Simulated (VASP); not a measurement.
# BiTe3 (Pm-3m) in VASP: single point with HSE06

Aim: the single point of BiTe3 with HSE06.

Everything below comes from runs of VASP 6.6.1. Logs are shortened: lines on timing, memory, paths and dates and some standing lists are left out, and cuts for length are marked.

## (1) The cell of the first run

Symmetry: Pm-3m, No. 221, cubic system. The conventional cell has a = 6.041 Å, b = 6.041 Å, c = 6.041 Å, α = 90.00°, β = 90.00°, γ = 90.00°. Bi (site symmetry m-3m) has 6 Te at 3.02 Å within 4.0 Å. Te (site symmetry 4/mmm) has 2 Bi at 3.02 Å within 4.0 Å.

## (2) Single point, HSE06

File POSCAR:

```
BiTe3
1.0
    6.0412745303      0.0000000000      0.0000000000
    0.0000000000      6.0412745303      0.0000000000
    0.0000000000      0.0000000000      6.0412745303
Bi Te
1 3
Direct
    0.0000000000      0.0000000000      0.0000000000
    0.5000000000      0.0000000000      0.0000000000
    0.0000000000      0.0000000000      0.5000000000
    0.0000000000      0.5000000000      0.0000000000
```

File INCAR.step1:

```
SYSTEM = BiTe3
ALGO = Normal
EDIFF = 1E-5
ENCUT = 520
GGA = PE
ISIF = 2
ISMEAR = 0
KPAR = 2
LASPH = .True.
LCHARG = .False.
LREAL = .False.
LWAVE = .True.
NBANDS = 24
NELM = 80
PREC = Accurate
SIGMA = 0.05
```

File INCAR.step2:

```
SYSTEM = BiTe3
ALGO = Normal
EDIFF = 1E-6
ENCUT = 520
GGA = PE
HFSCREEN = 0.2079
ISIF = 2
ISMEAR = 0
ISTART = 1
KPAR = 2
LASPH = .True.
LCHARG = .False.
LHFCALC = .True.
LREAL = .False.
LWAVE = .False.
NBANDS = 24
NELM = 80
PREC = Accurate
PRECFOCK = Normal
SIGMA = 0.05
```

File KPOINTS:

```
k-points
0
Gamma
  4 4 4
  0 0 0
```

Potentials or basis: VASP PAW PBE potentials, release 64 (Bi_d, Te).

Run with:

```bash
cat potpaw_PBE.64/Bi_d/POTCAR potpaw_PBE.64/Te/POTCAR > POTCAR
cp INCAR.step1 INCAR
mpirun -np 2 vasp_std > vasp.out
cp INCAR.step2 INCAR
mpirun -np 2 vasp_std > vasp.out
```

OUTCAR:

```text
SYSTEM = BiTe3
   EDIFF = 1E-6
   ENCUT = 520
   GGA = PE
   HFSCREEN = 0.2079
   ISIF = 2
   ISMEAR = 0
   ISTART = 1
   LASPH = .True.
   LHFCALC = .True.
   LREAL = .False.
   NELM = 80
   PREC = Accurate
   PRECFOCK = Normal

 ion  position               nearest neighbor table
   1  0.000  0.000  0.000-   2 3.02   3 3.02   4 3.02   3 3.02   4 3.02   2 3.02
   2  0.500  0.000  0.000-   1 3.02   1 3.02
   3  0.000  0.000  0.500-   1 3.02   1 3.02
   4  0.000  0.500  0.000-   1 3.02   1 3.02

  LATTYP: Found a simple cubic cell.
 ALAT       =     6.0412745303

  Lattice vectors:

 A1 = (   6.0412745303,   0.0000000000,   0.0000000000)
 A2 = (   0.0000000000,   6.0412745303,   0.0000000000)
 A3 = (   0.0000000000,   0.0000000000,   6.0412745303)

Analysis of symmetry for initial positions (statically):
=====================================================================
 Subroutine PRICEL returns:
 Original cell was already a primitive cell.

 Routine SETGRP: Setting up the symmetry group for a
 simple cubic supercell.

 Subroutine GETGRP returns: Found 48 space group operations
 (whereof 48 operations were pure point group operations)
 out of a pool of 48 trial point group operations.

The static configuration has the point symmetry O_h .

Analysis of symmetry for dynamics (positions and initial velocities):
=====================================================================
 Subroutine PRICEL returns:
 Original cell was already a primitive cell.

 Routine SETGRP: Setting up the symmetry group for a
 simple cubic supercell.

 Subroutine GETGRP returns: Found 48 space group operations
 (whereof 48 operations were pure point group operations)
 out of a pool of 48 trial point group operations.

The dynamic configuration has the point symmetry O_h .

 Subroutine INISYM returns: Found 48 space group operations
 (whereof 48 operations are pure point group operations),
 and found     1 'primitive' translations

----------------------------------------------------------------------------------------

                                     Primitive cell

  volume of cell :     220.4884

  direct lattice vectors                    reciprocal lattice vectors
     6.041274530  0.000000000  0.000000000     0.165527985  0.000000000  0.000000000
     0.000000000  6.041274530  0.000000000     0.000000000  0.165527985  0.000000000
     0.000000000  0.000000000  6.041274530     0.000000000  0.000000000  0.165527985

  length of vectors
     6.041274530  6.041274530  6.041274530     0.165527985  0.165527985  0.165527985

  position of ions in fractional coordinates (direct lattice)
     0.000000000  0.000000000  0.000000000
     0.500000000  0.000000000  0.000000000
     0.000000000  0.000000000  0.500000000
     0.000000000  0.500000000  0.000000000

  ion indices of the primitive-cell ions
   primitive index   ion index
                 1           1
                 2           2
                 3           3
                 4           4

----------------------------------------------------------------------------------------

 KPOINTS: k-points

Automatic generation of k-mesh.
 Grid dimensions read from file:
 generate k-points for:    4    4    4

 Generating k-lattice:

  Cartesian coordinates                     Fractional coordinates (reciprocal lattice)
     0.041381996  0.000000000  0.000000000     0.250000000  0.000000000  0.000000000
     0.000000000  0.041381996  0.000000000     0.000000000  0.250000000  0.000000000
     0.000000000  0.000000000  0.041381996     0.000000000  0.000000000  0.250000000

  Length of vectors
     0.041381996  0.041381996  0.041381996

  Shift w.r.t. Gamma in fractional coordinates (k-lattice)
     0.000000000  0.000000000  0.000000000

 Subroutine IBZKPT returns following result:
 ===========================================

 Found     10 irreducible k-points:

 Following reciprocal coordinates:
            Coordinates               Weight
  0.000000  0.000000  0.000000      1.000000
  0.250000  0.000000  0.000000      6.000000
  0.500000  0.000000  0.000000      3.000000
  0.250000  0.250000  0.000000     12.000000
  0.500000  0.250000  0.000000     12.000000
  0.500000  0.500000  0.000000      3.000000
  0.250000  0.250000  0.250000      8.000000
  0.500000  0.250000  0.250000     12.000000
  0.500000  0.500000  0.250000      6.000000
  0.500000  0.500000  0.500000      1.000000
   k-points           NKPTS =     10   k-points in BZ     NKDIM =     64   number of bands    NBANDS=     24
   number of dos      NEDOS =    301   number of ions     NIONS =      4
   total plane-waves  NPLWV = 110592
   dimension x,y,z NGX =    48 NGY =   48 NGZ =   48
   dimension x,y,z NGXF=    96 NGYF=   96 NGZF=   96
   ions per type =               1   3
   NGX,Y,Z   is equivalent  to a cutoff of  13.21, 13.21, 13.21 a.u.
   NGXF,Y,Z  is equivalent  to a cutoff of  26.42, 26.42, 26.42 a.u.
 SYSTEM =  BiTe3
   PREC   = accura    normal or accurate (medium, high low for compatibility)
   ISTART =      1    job   : 0-new  1-cont  2-samecut
   ICHARG =      0    charge: 1-file 2-atom 10-const
   ISPIN  =      1    spin polarized calculation?
   LNONCOLLINEAR =      F non collinear calculations
   LSORBIT =      F    spin-orbit coupling
   LASPH  =      T    aspherical Exc in radial PAW
   ENCUT  =  520.0 eV  38.22 Ry    6.18 a.u.  11.23 11.23 11.23*2*pi/ulx,y,z
   NELM   =     80;   NELMIN=  2; NELMDL=  0     # of ELM steps
   EDIFF  = 0.1E-05   stopping-criterion for ELM
   LREAL  =      F    real-space projection
   EDIFFG = 0.1E-04   stopping-criterion for IOM
   NSW    =      0    number of steps for IOM
   IBRION =     -1    ionic relax: 0-MD 1-quasi-New 2-CG
   NFREE  =      0    steps in history (QN), initial steepest desc. (CG)
   ISIF   =      2    stress and relaxation
   ISYM   =      3    0-nonsym 1-usesym 2-fastsym
   POTIM  = 0.5000    time-step for ionic-motion
   TEBEG  =    0.0;   TEEND  =   0.0 temperature during run
   PSTRESS=    0.0 pullay stress
   NELECT =      33.0000    total number of electrons
   NUPDOWN=      -1.0000    fix difference up-down
   EMIN   =  10.00;   EMAX   =-10.00  energy-range for DOS
   EFERMI =   0.00;   METHOD = LEGACY
   ISMEAR =     0;   SIGMA  =   0.05  broadening in eV -4-tet -1-fermi 0-gaus
   EFERMI_NEDOS =   21; number of points for ismear=-14 and -15
   IALGO  =     38    algorithm
   IMIX   =      1    mixing-type and parameters
     AMIX     =   0.40;   BMIX     =  1.00
     AMIX_MAG =   1.60;   BMIX_MAG =  1.00
  volume/ion in A,a.u.               =      55.12       371.98
  Fermi-wavevector in a.u.,A,eV,Ry     =   0.869196  1.642542 10.279218  0.755501
  Thomas-Fermi vector in A             =   1.987983
   LORBIT       =      0    0 simple, 1 ext, 2 COOP (PROOUT), +10 PAW based schemes
   GGA     = PE    functional components
   LHFCALC =     T    Hartree Fock is set to
   PRECFOCK=normal    Normal, Fast or Accurate (Low or Medium for compatibility)
   ENCUT4O =  -1.0   cutoff for four orbital integrals eV
   NKREDX  =     1    reduce k-point grid by
   NKREDY  =     1    reduce k-point grid by
   NKREDZ  =     1    reduce k-point grid by
   AEXX    =    0.2500 exact exchange contribution
   HFSCREEN=    0.2079 screening length (either q_TF or 0.3 A-1)
   HFSCREENC=   0.2079 screening length for correlation (either q_TF or 0.3 A-1)
   ENCUTFOCK=  -1.0 apply spherical cutoff to Coloumb kernel
   IVDW    =     0    specifies the selected vdW correction
   LEPSILON=     F    determine dielectric tensor
   LRPA    =     F    only Hartree local field effects (RPA)
 non-spin polarized calculation
 Gauss-broadening in eV      SIGMA  =   0.05
  energy-cutoff  :      520.00
  volume of cell :      220.49
 maximum number of plane-waves:      6031
 NGX is ok and might be reduce to    48

 number of electron      33.0000014 magnetization

 Free energy of the ion-electron system (eV)
  ---------------------------------------------------
  ext. energy  EPLUGINS =         0.00000000
  ---------------------------------------------------
  free energy    TOTEN  =       -13.01818713 eV

  energy without entropy =      -13.01448163  energy(sigma->0) =      -13.01633438

 E-fermi :   0.6425     XC(G=0):  -5.7898

 val. band max:        0.6057254786   @ k =   0.5000   0.5000   0.2500
 cond. band min:       0.8048146520   @ k =   0.2500   0.2500   0.2500
 fundamental gap:      0.1990891734
 Fermi energy:         0.6425198745

 k-point     1 :       0.0000    0.0000    0.0000
  band No.  band energies     occupation
      1     -24.3189      2.00000
      2     -24.3189      2.00000
      3     -24.2678      2.00000
      4     -24.2678      2.00000
      5     -24.2678      2.00000
      6     -12.8498      2.00000
[... 16 lines left out ...]
     23       7.3114      0.00000
     24       7.3925      0.00000

 k-point     2 :       0.2500    0.0000    0.0000
  band No.  band energies     occupation
      1     -24.3191      2.00000
      2     -24.3189      2.00000
      3     -24.2680      2.00000
      4     -24.2680      2.00000
      5     -24.2678      2.00000
      6     -12.7130      2.00000
[... 16 lines left out ...]
     23       6.9156      0.00000
     24       7.4547      0.00000

 k-point     3 :       0.5000    0.0000    0.0000
  band No.  band energies     occupation
      1     -24.3193      2.00000
      2     -24.3189      2.00000
      3     -24.2682      2.00000
      4     -24.2682      2.00000
      5     -24.2678      2.00000
      6     -12.5408      2.00000
[... 16 lines left out ...]
     23       7.2285      0.00000
     24       7.5543      0.00000

 k-point     4 :       0.2500    0.2500    0.0000
  band No.  band energies     occupation
      1     -24.3192      2.00000
      2     -24.3190      2.00000
      3     -24.2683      2.00000
      4     -24.2681      2.00000
      5     -24.2680      2.00000
      6     -12.5651      2.00000
[... 16 lines left out ...]
     23       7.4186      0.00000
     24       7.6094      0.00000

 k-point     5 :       0.5000    0.2500    0.0000
  band No.  band energies     occupation
      1     -24.3193      2.00000
      2     -24.3190      2.00000
      3     -24.2685      2.00000
      4     -24.2682      2.00000
      5     -24.2680      2.00000
      6     -12.3738      2.00000
[... 16 lines left out ...]
     23       7.4807      0.00000
     24       7.8148      0.00000

 k-point     6 :       0.5000    0.5000    0.0000
  band No.  band energies     occupation
      1     -24.3193      2.00000
      2     -24.3191      2.00000
      3     -24.2687      2.00000
      4     -24.2682      2.00000
      5     -24.2682      2.00000
      6     -12.1458      2.00000
[... 16 lines left out ...]
     23       7.6057      0.00000
     24       8.2642      0.00000

 k-point     7 :       0.2500    0.2500    0.2500
  band No.  band energies     occupation
      1     -24.3191      2.00000
      2     -24.3191      2.00000
      3     -24.2683      2.00000
      4     -24.2683      2.00000
      5     -24.2683      2.00000
      6     -12.4038      2.00000
[... 16 lines left out ...]
     23       7.2137      0.00000
     24       7.5826      0.00000

 k-point     8 :       0.5000    0.2500    0.2500
  band No.  band energies     occupation
      1     -24.3193      2.00000
      2     -24.3192      2.00000
      3     -24.2685      2.00000
      4     -24.2685      2.00000
      5     -24.2683      2.00000
      6     -12.1875      2.00000
[... 16 lines left out ...]
     23       7.4455      0.00000
     24       7.8426      0.00000

 k-point     9 :       0.5000    0.5000    0.2500
  band No.  band energies     occupation
      1     -24.3193      2.00000
      2     -24.3192      2.00000
      3     -24.2687      2.00000
      4     -24.2685      2.00000
      5     -24.2685      2.00000
      6     -11.9177      2.00000
[... 16 lines left out ...]
     23       8.1759      0.00000
     24       8.1759      0.00000

 k-point    10 :       0.5000    0.5000    0.5000
  band No.  band energies     occupation
      1     -24.3193      2.00000
      2     -24.3193      2.00000
      3     -24.2687      2.00000
      4     -24.2687      2.00000
      5     -24.2687      2.00000
      6     -11.5219      2.00000
[... 16 lines left out ...]
     23       8.5409      0.00000
     24       8.5409      0.00000

------------------------ aborting loop because EDIFF is reached ----------------------------------------

  FORCE on cell =-STRESS in cart. coord.  units (eV):
  Direction    XX          YY          ZZ          XY          YZ          ZX
  --------------------------------------------------------------------------------------
  -------------------------------------------------------------------------------------
  Total       -1.4361172     -1.4361172     -1.4361172      0.0000000     -0.0000000      0.0000000
  in kB      -10.4355355    -10.4355355    -10.4355355      0.0000000     -0.0000000      0.0000000
  external PRESSURE =     -10.4355355 kB  Pullay stress =       0.0000000 kB

 VOLUME and BASIS-vectors are now :
 -----------------------------------------------------------------------------
  energy-cutoff  :      520.00
  volume of cell :      220.49
      direct lattice vectors                 reciprocal lattice vectors
     6.041274530  0.000000000  0.000000000     0.165527985  0.000000000  0.000000000
     0.000000000  6.041274530  0.000000000     0.000000000  0.165527985  0.000000000
     0.000000000  0.000000000  6.041274530     0.000000000  0.000000000  0.165527985

 POSITION                                       TOTAL-FORCE (eV/Angst)
 -----------------------------------------------------------------------------------
      0.00000      0.00000      0.00000         0.000000      0.000000      0.000000
      3.02064      0.00000      0.00000         0.000000      0.000000      0.000000
      0.00000      0.00000      3.02064         0.000000      0.000000      0.000000
      0.00000      3.02064      0.00000         0.000000      0.000000      0.000000
 -----------------------------------------------------------------------------------
    total drift:                               -0.000002     -0.000001      0.000001

  FREE ENERGIE OF THE ION-ELECTRON SYSTEM (eV)
  ---------------------------------------------------
  free  energy   TOTEN  =       -13.0181871272 eV

  energy  without entropy=      -13.0144816294  energy(sigma->0) =      -13.01633438
```

It took 39 min on 2 MPI ranks of Intel Xeon Platinum 8488C (Sapphire Rapids), shared host; peak memory 0.49 GiB.

What came out:

```yaml
Free_energy: -13.0182 eV
Pressure: -1.0 GPa
Band_gap_on_the_k_mesh: zero (an odd number of electrons rules out a gap without spin polarisation)
```

Caveat: the PAW data sets were made with another functional, which shifts forces and pressure a little; spin-orbit coupling is left out, which moves the levels of the heavy elements; an odd number of electrons without spin polarisation forces a metal; a magnetic or distorted state may lie lower.

The gap in the log of VASP goes by the Fermi energy; the results here count the filled bands.